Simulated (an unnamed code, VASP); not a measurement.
Se in VASP and in the unnamed code

```
Se
1.0
     5.68100    3.27993    1.44680
    -5.68100    3.27993    1.44680
     0.00000   -6.55985    1.44680
Se
6
Cartesian
  0.6712 -4.5696 1.9696
  3.6218 2.8661 1.9696
  -4.2930 1.7035 1.9696
  -0.6712 4.5696 2.3708
  -3.6218 -2.8661 2.3708
  4.2930 -1.7035 2.3708
```

Change from the starting cell: zz strain of -2 %, crystal datasets.

Alike in both runs: task electric field gradients; functional PBE; k mesh 6 × 6 × 6; occupations fermi-dirac, width 0.01 eV; no spin polarisation.

```csv
,VASP,unnamed code
version,VASP 6.6.1,unnamed code
potentials or method,"VASP PAW PBE potentials, release 64 (Se), cutoff 520 eV","all-electron PAW with datasets made for the crystal, scalar-relativistic"
```

|  | VASP | unnamed code | unnamed code less VASP |
| --- | --- | --- | --- |
| gap on the k mesh at the Fermi level (eV) | 1.10 | 1.11 | +0.013 |
| pressure (GPa) | 3.6 | 3.5 | -0.16 |
| traceless stress, the component that is largest in VASP (GPa) | -0.33 | -0.27 | +0.059 |
| rms of the force components (eV/Å) | 0.375 | 0.349 | -0.0258 |
| size of Vzz on the site where it differs most (V/Å²) | 552.2 | 575.3 | +23.06 |

Atom by atom the forces differ by 0.026 eV/Å (rms over components). The unnamed code ran all-electron here, and VASP with PAW potentials.

How long it took:

- unnamed code: 5.7 s of wall time on 2 threads of an Intel Xeon 6975P-C (Granite Rapids), started by `dft run input.yaml --threads 2 --pin off --max-ram 6144MiB --backend cpu --events-out ev --progress --plain --runs-dir out`.

Each time is that of a single run on a shared host, so it is rough. A run may also have computed things that aren't shown. The unnamed code was a development build. These times show the scale of the cost.
